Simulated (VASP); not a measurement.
# GaP in VASP: notebook, part 2 of 2

VASP 6.6.1. Earlier steps stand in the parts before.

### Step 5. Single point, PBE

This run uses another cell than the first one.

Input file INCAR:

```
  ALGO = Normal
  DIPOL = 0.5 0.5 0.500
  EDIFF = 1E-6
  ENCUT = 400
  GGA = PE
  GGA_COMPAT = False
  IDIPOL = 3
  ISIF = 2
  ISMEAR = 0
  LASPH = True
  LCHARG = False
  LDIPOL = True
  LREAL = False
  LWAVE = False
  NBANDS = 16
  NELM = 120
  NELMDL = -8
  PREC = Accurate
  SIGMA = 0.02
```

Input file KPOINTS:

```
k-points
0
Gamma
  9 9 1
```

Input file POSCAR:

```
GaP
1.0
    4.0030000000      0.0000000000      0.0000000000
   -2.0015000000      3.4666996913      0.0000000000
    0.0000000000      0.0000000000     28.0000000000
Ga P
1 1
Direct
    0.3333333333      0.6666666667      0.5101964286
    0.6666666667      0.3333333333      0.4898035714
```

Potentials or basis: VASP PAW PBE potentials, release 64 (Ga_d, P).

Started as:

```bash
$ cat potpaw_PBE.64/Ga_d/POTCAR potpaw_PBE.64/P/POTCAR > POTCAR
$ mpirun -np 1 vasp_std > vasp.out
```

OUTCAR:

```text
EDIFF = 1E-6
   ENCUT = 400
   GGA = PE
   ISIF = 2
   ISMEAR = 0
   LASPH = True
   LREAL = False
   NELM = 120
   NELMDL = -8
   PREC = Accurate

 ion  position               nearest neighbor table
   1  0.333  0.667  0.510-   2 2.38   2 2.38   2 2.38
   2  0.667  0.333  0.490-   1 2.38   1 2.38   1 2.38

  LATTYP: Found a hexagonal cell.
 ALAT       =     4.0030000000
 C/A-ratio  =     6.9947539345

  Lattice vectors:

 A1 = (   4.0030000000,   0.0000000000,   0.0000000000)
 A2 = (  -2.0015000000,   3.4666996913,   0.0000000000)
 A3 = (   0.0000000000,   0.0000000000,  28.0000000000)

Analysis of symmetry for initial positions (statically):
=====================================================================
 Subroutine PRICEL returns:
 Original cell was already a primitive cell.

 Routine SETGRP: Setting up the symmetry group for a
 hexagonal supercell.

 Subroutine GETGRP returns: Found  6 space group operations
 (whereof  6 operations were pure point group operations)
 out of a pool of 24 trial point group operations.

The static configuration has the point symmetry C_3v.

Analysis of symmetry for dynamics (positions and initial velocities):
=====================================================================
 Subroutine PRICEL returns:
 Original cell was already a primitive cell.

 Routine SETGRP: Setting up the symmetry group for a
 hexagonal supercell.

 Subroutine GETGRP returns: Found  6 space group operations
 (whereof  6 operations were pure point group operations)
 out of a pool of 24 trial point group operations.

The dynamic configuration has the point symmetry C_3v.

 Subroutine INISYM returns: Found  6 space group operations
 (whereof  6 operations are pure point group operations),
 and found     1 'primitive' translations

[... 105 lines left out ...]
   LORBIT       =      0    0 simple, 1 ext, 2 COOP (PROOUT), +10 PAW based schemes
   GGA     = PE    functional components
   LHFCALC =     F    Hartree Fock is set to
   AEXX    =    0.0000 exact exchange contribution
   IVDW    =     0    specifies the selected vdW correction
   LEPSILON=     F    determine dielectric tensor
   LRPA    =     F    only Hartree local field effects (RPA)
 non-spin polarized calculation
 Gauss-broadening in eV      SIGMA  =   0.02
  energy-cutoff  :      400.00
  volume of cell :      388.56
 maximum number of plane-waves:      7159
 NGX is ok and might be reduce to    28
   NGX = 13   NGY = 13   NGZ = 91

 dipolmoment           0.000000      0.000000      0.000002 electrons x Angstroem

 number of electron      18.0000018 magnetization

 dipolmoment           0.000000      0.000000     -0.079669 electrons x Angstroem

 Free energy of the ion-electron system (eV)
  ---------------------------------------------------
  ext. energy  EPLUGINS =         0.00000000
  ---------------------------------------------------
  free energy    TOTEN  =        -8.15668784 eV

  energy without entropy =       -8.15668784  energy(sigma->0) =       -8.15668784

 E-fermi :  -4.2574     XC(G=0):  -1.5544

 val. band max:       -4.3563314470   @ k =   0.3333   0.3333   0.0000
 cond. band min:      -2.9488390328   @ k =   0.0000   0.0000   0.0000
 fundamental gap:      1.4074924142
 Fermi energy:        -4.2574065530

 k-point     1 :       0.0000    0.0000    0.0000
  band No.  band energies     occupation
      1     -18.6741      2.00000
      2     -18.5769      2.00000
      3     -18.5769      2.00000
      4     -18.5068      2.00000
      5     -18.5068      2.00000
      6     -14.8139      2.00000
[... 205 lines left out ...]
      3     -18.5799      2.00000
      4     -18.5183      2.00000
      5     -18.4796      2.00000
      6     -13.0306      2.00000
[... 8 lines left out ...]
     15       3.7711      0.00000
     16       3.8160      0.00000

------------------------ aborting loop because EDIFF is reached ----------------------------------------

 vacuum level on the upper side and lower side of the slab       (xc-potential included)        -0.518         0.500

  FORCE on cell =-STRESS in cart. coord.  units (eV):
  Direction    XX          YY          ZZ          XY          YZ          ZX
  --------------------------------------------------------------------------------------
  -------------------------------------------------------------------------------------
  Total       -2.1866924     -2.1866924     -0.3461001      0.0000000      0.0000000      0.0000000
  in kB       -9.0165092     -9.0165092     -1.4270938      0.0000000      0.0000000      0.0000000
  external PRESSURE =      -6.4867041 kB  Pullay stress =       0.0000000 kB

 VOLUME and BASIS-vectors are now :
 -----------------------------------------------------------------------------
  energy-cutoff  :      400.00
  volume of cell :      388.56
      direct lattice vectors                 reciprocal lattice vectors
     4.003000000  0.000000000  0.000000000     0.249812641  0.144229395  0.000000000
    -2.001500000  3.466699691  0.000000000     0.000000000  0.288458791  0.000000000
     0.000000000  0.000000000 28.000000000     0.000000000  0.000000000  0.035714286

 POSITION                                       TOTAL-FORCE (eV/Angst)
 -----------------------------------------------------------------------------------
     -0.00000      2.31113     14.28550        -0.000000     -0.000000     -0.511293
      2.00150      1.15557     13.71450         0.000000      0.000000      0.511293
 -----------------------------------------------------------------------------------
    total drift:                                0.000003     -0.000001      0.001390

  FREE ENERGIE OF THE ION-ELECTRON SYSTEM (eV)
  ---------------------------------------------------
  free  energy   TOTEN  =        -8.1566878416 eV

  energy  without entropy=       -8.1566878416  energy(sigma->0) =       -8.15668784

 vacuum level on the upper side and lower side of the slab         0.468         1.508
```

Wall time 2.2 min (1 thread of Intel Xeon (Emerald Rapids), shared host); peak memory 0.39 GiB.

Results:

```yaml
Free_energy: -8.1567 eV
Largest_force: 0.511 eV/Å
Band_gap_on_the_k_mesh: 1.41 eV (least direct gap 1.63 eV)
```

Forces on the atoms (eV/Å):
```
Ga   0.000  0.000 -0.511
P    0.000  0.000  0.511
```

### Step 6. Overview

```csv
cell,gap on the mesh (eV),largest force (eV/Å)
"a = 3.953, b = 3.953, c = 28.000 Å, angles 90.0, 90.0, 120.0°, 2 atoms, atomic positions A",1.39,0.12
"a = 3.702, b = 3.702, c = 28.000 Å, angles 90.0, 90.0, 120.0°, 2 atoms, atomic positions B",2.34,0.40
"a = 3.803, b = 3.803, c = 28.000 Å, angles 90.0, 90.0, 120.0°, 2 atoms, atomic positions C",2.06,0.15
"a = 4.003, b = 4.003, c = 28.000 Å, angles 90.0, 90.0, 120.0°, 2 atoms, atomic positions D",1.41,0.51
```

Alike in all rows: task single point; level PBE; potentials or basis VASP PAW PBE potentials, release 64 (Ga_d, P); no spin polarisation; k mesh 9 × 9 × 1; cutoff (eV) 400; smearing gaussian 0.02 eV.

Absolute energies hang on the potentials; compare differences alone.
